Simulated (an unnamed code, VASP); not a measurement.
# ScAl3N4: VASP beside the unnamed code

```
Sc Al N
1.0
    -3.20859    0.00000    0.00000
     0.00000    5.60375   -0.00225
     1.60429   -2.79984   -5.03876
Sc Al N
1 3 4
Direct
  0.00593 0.33633 0.01185
  0.49996 0.83640 0.99992
  0.75381 0.41695 0.50761
  0.24615 0.91703 0.49230
  0.80044 0.13101 0.60087
  0.30553 0.64252 0.61106
  0.56737 0.21320 0.13475
  0.05682 0.74256 0.11364
```

Change from the starting cell: polar distortion scaled by 1.00.

Alike in both runs: task single point; functional PBEsol; k mesh 10 × 8 × 10; no spin polarisation.

```csv
,VASP,unnamed code
version,VASP 6.6.1,unnamed code
potentials or method,"VASP PAW PBE potentials, release 64 (Sc_sv, Al, N)","scalar-relativistic, plane waves, PAW"
plane-wave cutoff (eV),520,420
occupations,"gaussian, width 0.01 eV",fixed
valence electrons in the cell,40,40
```

VASP gave:

| Item | Value |
| --- | --- |
| gap on the k mesh at the Fermi level (eV) | 3.63 |
| least direct gap on the mesh (eV) | 3.75 |
| pressure (GPa) | 0.2 |
| rms of the force components (eV/Å) | 0.019 |

Task: Estimate the unnamed code's values.

Result: gap on the k mesh at the Fermi level (eV): 3.61; least direct gap on the mesh (eV): 3.73; pressure (GPa): 0.0; rms of the force components (eV/Å): 0.000.

VASP's potentials were made for PBE, not for PBEsol, and the unnamed code warns of the same on its side. Atom by atom the forces differ by 0.019 eV/Å (rms over components).

Run times:

|  | VASP | unnamed code |
| --- | --- | --- |
| wall time | not given | 9.5 s |
| run on | 1 core | 8 threads |
| processor | Intel Xeon 8259CL | Intel Xeon Platinum 8488C (Sapphire Rapids) |
| launch command | `mpirun -np 1 vasp_std > vasp.out` | `dft run input.yaml --threads 8 --pin off --max-ram 22528MiB --backend cpu --events-out ev --progress --plain --runs-dir out` |

Each run was timed once on a shared host, so it is rough. A run may also have computed things that aren't shown. The unnamed code was a development build.
